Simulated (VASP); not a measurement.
# Zn2SnN (P-6m2) in VASP: single point with PBE

Aim: the single point of Zn2SnN with PBE.

Program: VASP 6.6.1. These are calculated values, not measurements. Logs are shortened: lines on timing, memory, paths and dates and some standing lists are left out, and cuts for length are marked.

## 1. The cell of the first run

The structure is hexagonal, space group P-6m2 (No. 187). Conventional cell: a = 3.171 Å, b = 3.171 Å, c = 7.308 Å, α = 90.00°, β = 90.00°, γ = 120.00°. Zn (site symmetry 3m) has 3 N at 2.18 Å and 1 Zn at 2.37 Å within 2.9 Å. Sn (site symmetry -6m2) has 6 Zn at 3.07 Å and 6 Sn at 3.17 Å and 6 N at 4.09 Å within 4.1 Å. Within 2.9 Å of N (site symmetry -6m2) lie 6 Zn at 2.18 Å.

The cell was generated, and may not be a known phase.

## 2. Single point, PBE

File INCAR:

```
SYSTEM = Zn2SnN
  PREC = Accurate
  ENCUT = 600
  EDIFF = 1E-6
  ISMEAR = 0
  SIGMA = 0.2
  LREAL = .FALSE.
  LASPH = .TRUE.
  NELM = 120
  ALGO = Normal
  ISIF = 2
  LWAVE = .FALSE.
  LCHARG = .FALSE.
  GGA = PE
  NBANDS = 30
  GGA_COMPAT = .FALSE.
```

File KPOINTS:

```
Automatic mesh
0
G
  7 7 3
  0 0 0
```

File POSCAR:

```
Zn2SnN
1.0
    3.1707348701      0.0000000000      0.0000000000
   -1.5853674351      2.7459369462      0.0000000000
    0.0000000000      0.0000000000      7.3082937348
Zn Sn N
2 1 1
Direct
    0.0000000000      0.0000000000      0.3375502480
    0.0000000000      0.0000000000      0.6624497520
    0.6666666667      0.3333333333      0.0000000000
    0.3333333333      0.6666666667      0.5000000000
```

Potentials or basis: VASP PAW PBE potentials, release 64 (Zn, Sn_d, N).

Started as:

```sh
$ cat potpaw_PBE.64/Zn/POTCAR potpaw_PBE.64/Sn_d/POTCAR potpaw_PBE.64/N/POTCAR > POTCAR
$ mpirun -np 1 vasp_std > vasp.out
```

OUTCAR:

```text
SYSTEM = Zn2SnN
   PREC = Accurate
   ENCUT = 600
   EDIFF = 1E-6
   ISMEAR = 0
   LREAL = .FALSE.
   LASPH = .TRUE.
   NELM = 120
   ISIF = 2
   GGA = PE

 ion  position               nearest neighbor table
   1  0.000  0.000  0.338-   4 2.18   4 2.18   4 2.18   2 2.37   3 3.07   3 3.07   3 3.07
   2  0.000  0.000  0.662-   4 2.18   4 2.18   4 2.18   1 2.37   3 3.07   3 3.07   3 3.07
   3  0.667  0.333  0.000-   1 3.07   2 3.07   1 3.07   2 3.07   1 3.07   2 3.07
   4  0.333  0.667  0.500-   1 2.18   2 2.18   1 2.18   2 2.18   1 2.18   2 2.18

  LATTYP: Found a hexagonal cell.
 ALAT       =     3.1707348701
 C/A-ratio  =     2.3049211095

  Lattice vectors:

 A1 = (   3.1707348701,   0.0000000000,   0.0000000000)
 A2 = (  -1.5853674351,   2.7459369462,   0.0000000000)
 A3 = (   0.0000000000,   0.0000000000,   7.3082937348)

Analysis of symmetry for initial positions (statically):
=====================================================================
 Subroutine PRICEL returns:
 Original cell was already a primitive cell.

 Routine SETGRP: Setting up the symmetry group for a
 hexagonal supercell.

 Subroutine GETGRP returns: Found 12 space group operations
 (whereof 12 operations were pure point group operations)
 out of a pool of 24 trial point group operations.

The static configuration has the point symmetry D_3h.

Analysis of symmetry for dynamics (positions and initial velocities):
=====================================================================
 Subroutine PRICEL returns:
 Original cell was already a primitive cell.

 Routine SETGRP: Setting up the symmetry group for a
 hexagonal supercell.

 Subroutine GETGRP returns: Found 12 space group operations
 (whereof 12 operations were pure point group operations)
 out of a pool of 24 trial point group operations.

The dynamic configuration has the point symmetry D_3h.

 Subroutine INISYM returns: Found 12 space group operations
 (whereof 12 operations are pure point group operations),
 and found     1 'primitive' translations

----------------------------------------------------------------------------------------

                                     Primitive cell

  volume of cell :      63.6307

  direct lattice vectors                    reciprocal lattice vectors
     3.170734870  0.000000000  0.000000000     0.315384301  0.182087211  0.000000000
    -1.585367435  2.745936946  0.000000000     0.000000000  0.364174422  0.000000000
     0.000000000  0.000000000  7.308293735     0.000000000  0.000000000  0.136830844

  length of vectors
     3.170734870  3.170734870  7.308293735     0.364174422  0.364174422  0.136830844

  position of ions in fractional coordinates (direct lattice)
     0.000000000  0.000000000  0.337550248
     0.000000000  0.000000000  0.662449752
     0.666666667  0.333333333  0.000000000
     0.333333333  0.666666667  0.500000000

  ion indices of the primitive-cell ions
   primitive index   ion index
                 1           1
                 2           2
                 3           3
                 4           4

----------------------------------------------------------------------------------------

 KPOINTS: Automatic mesh

Automatic generation of k-mesh.
 Grid dimensions read from file:
 generate k-points for:    7    7    3

 Generating k-lattice:

  Cartesian coordinates                     Fractional coordinates (reciprocal lattice)
     0.045054900  0.026012459  0.000000000     0.142857143  0.000000000  0.000000000
     0.000000000  0.052024917  0.000000000     0.000000000  0.142857143  0.000000000
     0.000000000  0.000000000  0.045610281     0.000000000  0.000000000  0.333333333

  Length of vectors
     0.052024917  0.052024917  0.045610281

  Shift w.r.t. Gamma in fractional coordinates (k-lattice)
     0.000000000  0.000000000  0.000000000

 Subroutine IBZKPT returns following result:
 ===========================================

 Found     16 irreducible k-points:

 Following reciprocal coordinates:
            Coordinates               Weight
  0.000000  0.000000  0.000000      1.000000
  0.142857  0.000000  0.000000      6.000000
  0.285714  0.000000  0.000000      6.000000
  0.428571  0.000000  0.000000      6.000000
  0.142857  0.142857  0.000000      6.000000
  0.285714  0.142857  0.000000     12.000000
[... 8 lines left out ...]
  0.428571  0.142857  0.333333     12.000000
  0.285714  0.285714  0.333333     12.000000
   k-points           NKPTS =     16   k-points in BZ     NKDIM =     16   number of bands    NBANDS=     30
   number of dos      NEDOS =    301   number of ions     NIONS =      4
   total plane-waves  NPLWV =  47040
   dimension x,y,z NGX =    28 NGY =   28 NGZ =   60
   dimension x,y,z NGXF=    56 NGYF=   56 NGZF=  120
   ions per type =               2   1   1
   NGX,Y,Z   is equivalent  to a cutoff of  14.68, 14.68, 13.65 a.u.
   NGXF,Y,Z  is equivalent  to a cutoff of  29.36, 29.36, 27.30 a.u.
 SYSTEM =  Zn2SnN
   PREC   = accura    normal or accurate (medium, high low for compatibility)
   ISTART =      0    job   : 0-new  1-cont  2-samecut
   ICHARG =      2    charge: 1-file 2-atom 10-const
   ISPIN  =      1    spin polarized calculation?
   LNONCOLLINEAR =      F non collinear calculations
   LSORBIT =      F    spin-orbit coupling
   LASPH  =      T    aspherical Exc in radial PAW
   ENCUT  =  600.0 eV  44.10 Ry    6.64 a.u.   6.33  6.33 14.60*2*pi/ulx,y,z
   NELM   =    120;   NELMIN=  2; NELMDL= -5     # of ELM steps
   EDIFF  = 0.1E-05   stopping-criterion for ELM
   LREAL  =      F    real-space projection
   EDIFFG = 0.1E-04   stopping-criterion for IOM
   NSW    =      0    number of steps for IOM
   IBRION =     -1    ionic relax: 0-MD 1-quasi-New 2-CG
   NFREE  =      0    steps in history (QN), initial steepest desc. (CG)
   ISIF   =      2    stress and relaxation
   ISYM   =      2    0-nonsym 1-usesym 2-fastsym
   POTIM  = 0.5000    time-step for ionic-motion
   TEBEG  =    0.0;   TEEND  =   0.0 temperature during run
   PSTRESS=    0.0 pullay stress
   NELECT =      43.0000    total number of electrons
   NUPDOWN=      -1.0000    fix difference up-down
   EMIN   =  10.00;   EMAX   =-10.00  energy-range for DOS
   EFERMI =   0.00;   METHOD = LEGACY
   ISMEAR =     0;   SIGMA  =   0.20  broadening in eV -4-tet -1-fermi 0-gaus
   EFERMI_NEDOS =   21; number of points for ismear=-14 and -15
   IALGO  =     38    algorithm
   IMIX   =      4    mixing-type and parameters
     AMIX     =   0.40;   BMIX     =  1.00
     AMIX_MAG =   1.60;   BMIX_MAG =  1.00
  volume/ion in A,a.u.               =      15.91       107.35
  Fermi-wavevector in a.u.,A,eV,Ry     =   1.436621  2.714820 28.080784  2.063879
  Thomas-Fermi vector in A             =   2.555789
   LORBIT       =      0    0 simple, 1 ext, 2 COOP (PROOUT), +10 PAW based schemes
   GGA     = PE    functional components
   LHFCALC =     F    Hartree Fock is set to
   AEXX    =    0.0000 exact exchange contribution
   IVDW    =     0    specifies the selected vdW correction
   LEPSILON=     F    determine dielectric tensor
   LRPA    =     F    only Hartree local field effects (RPA)
 non-spin polarized calculation
 Gauss-broadening in eV      SIGMA  =   0.20
  energy-cutoff  :      600.00
  volume of cell :       63.63
 maximum number of plane-waves:      2141
 NGX is ok and might be reduce to    28

 number of electron      43.0000017 magnetization

 Free energy of the ion-electron system (eV)
  ---------------------------------------------------
  ext. energy  EPLUGINS =         0.00000000
  ---------------------------------------------------
  free energy    TOTEN  =       -13.01365986 eV

  energy without entropy =      -12.98402610  energy(sigma->0) =      -12.99884298

 E-fermi :   5.0736     XC(G=0): -11.1605

 val. band max:        5.0454917777   @ k =   0.2857   0.2857   0.0000
 cond. band min:       5.1826922523   @ k =   0.4286   0.1429   0.3333
 fundamental gap:      0.1372004746
 Fermi energy:         5.0735581090

 k-point     1 :       0.0000    0.0000    0.0000
  band No.  band energies     occupation
      1     -16.3584      2.00000
      2     -16.3584      2.00000
      3     -16.3348      2.00000
      4     -16.1640      2.00000
      5     -16.1640      2.00000
      6      -9.4846      2.00000
[... 22 lines left out ...]
     29      16.4438      0.00000
     30      17.8177      0.00000

 k-point     2 :       0.1429    0.0000    0.0000
  band No.  band energies     occupation
      1     -16.3731      2.00000
      2     -16.3135      2.00000
      3     -16.2998      2.00000
      4     -16.1897      2.00000
      5     -16.1697      2.00000
      6      -9.2828      2.00000
[... 22 lines left out ...]
     29      15.6226      0.00000
     30      16.4588      0.00000

 k-point     3 :       0.2857    0.0000    0.0000
  band No.  band energies     occupation
      1     -16.4120      2.00000
      2     -16.2465      2.00000
      3     -16.2169      2.00000
      4     -16.2109      2.00000
      5     -16.1827      2.00000
      6      -8.7814      2.00000
[... 22 lines left out ...]
     29      14.1408      0.00000
     30      14.8802      0.00000

 k-point     4 :       0.4286    0.0000    0.0000
  band No.  band energies     occupation
      1     -16.4439      2.00000
      2     -16.2912      2.00000
      3     -16.1930      2.00000
      4     -16.1516      2.00000
      5     -16.1271      2.00000
      6      -8.3150      2.00000
[... 352 lines left out ...]
     29      13.7135      0.00000
     30      15.0430      0.00000

 k-point    15 :       0.4286    0.1429    0.3333
  band No.  band energies     occupation
      1     -16.3982      2.00000
      2     -16.2891      2.00000
      3     -16.2105      2.00000
      4     -16.1483      2.00000
      5     -16.1465      2.00000
      6      -8.1857      2.00000
[... 22 lines left out ...]
     29      13.7787      0.00000
     30      14.5353      0.00000

 k-point    16 :       0.2857    0.2857    0.3333
  band No.  band energies     occupation
      1     -16.3042      2.00000
      2     -16.2708      2.00000
      3     -16.2356      2.00000
      4     -16.2289      2.00000
      5     -16.1486      2.00000
      6      -8.1367      2.00000
[... 22 lines left out ...]
     29      13.7387      0.00000
     30      14.2008      0.00000

------------------------ aborting loop because EDIFF is reached ----------------------------------------

  FORCE on cell =-STRESS in cart. coord.  units (eV):
  Direction    XX          YY          ZZ          XY          YZ          ZX
  --------------------------------------------------------------------------------------
  -------------------------------------------------------------------------------------
  Total        0.0263673      0.0263673     -0.0087104     -0.0000000     -0.0000000      0.0000000
  in kB        0.6639109      0.6639109     -0.2193212     -0.0000000     -0.0000000      0.0000000
  external PRESSURE =       0.3695002 kB  Pullay stress =       0.0000000 kB

 VOLUME and BASIS-vectors are now :
 -----------------------------------------------------------------------------
  energy-cutoff  :      600.00
  volume of cell :       63.63
      direct lattice vectors                 reciprocal lattice vectors
     3.170734870  0.000000000  0.000000000     0.315384301  0.182087211  0.000000000
    -1.585367435  2.745936946  0.000000000     0.000000000  0.364174422  0.000000000
     0.000000000  0.000000000  7.308293735     0.000000000  0.000000000  0.136830844

 POSITION                                       TOTAL-FORCE (eV/Angst)
 -----------------------------------------------------------------------------------
      0.00000      0.00000      2.46692         0.000000     -0.000000     -0.046854
      0.00000      0.00000      4.84138         0.000000     -0.000000      0.046854
      1.58537      0.91531      0.00000        -0.000000      0.000000      0.000000
     -0.00000      1.83062      3.65415        -0.000000     -0.000000      0.000000
 -----------------------------------------------------------------------------------
    total drift:                                0.000000     -0.000000      0.000000

  FREE ENERGIE OF THE ION-ELECTRON SYSTEM (eV)
  ---------------------------------------------------
  free  energy   TOTEN  =       -13.0136598568 eV

  energy  without entropy=      -12.9840260990  energy(sigma->0) =      -12.99884298
```

It took 66 s on 1 thread of Intel Xeon 8481C, shared host; peak memory 0.22 GiB.

What came out:

```
Free energy            : -13.0137 eV
Pressure               : 0.0 GPa
Largest force          : 0.047 eV/Å
Band gap on the k mesh : zero (an odd number of electrons rules out a gap without spin polarisation)
```

Forces on the atoms (eV/Å):
```
Zn   0.000  0.000 -0.047
Zn   0.000  0.000  0.047
Sn   0.000  0.000  0.000
N    0.000  0.000  0.000
```

Caveat: spin-orbit coupling is left out, which moves the levels of the heavy elements.

The gap in the log of VASP goes by the Fermi energy; the results here count the filled bands.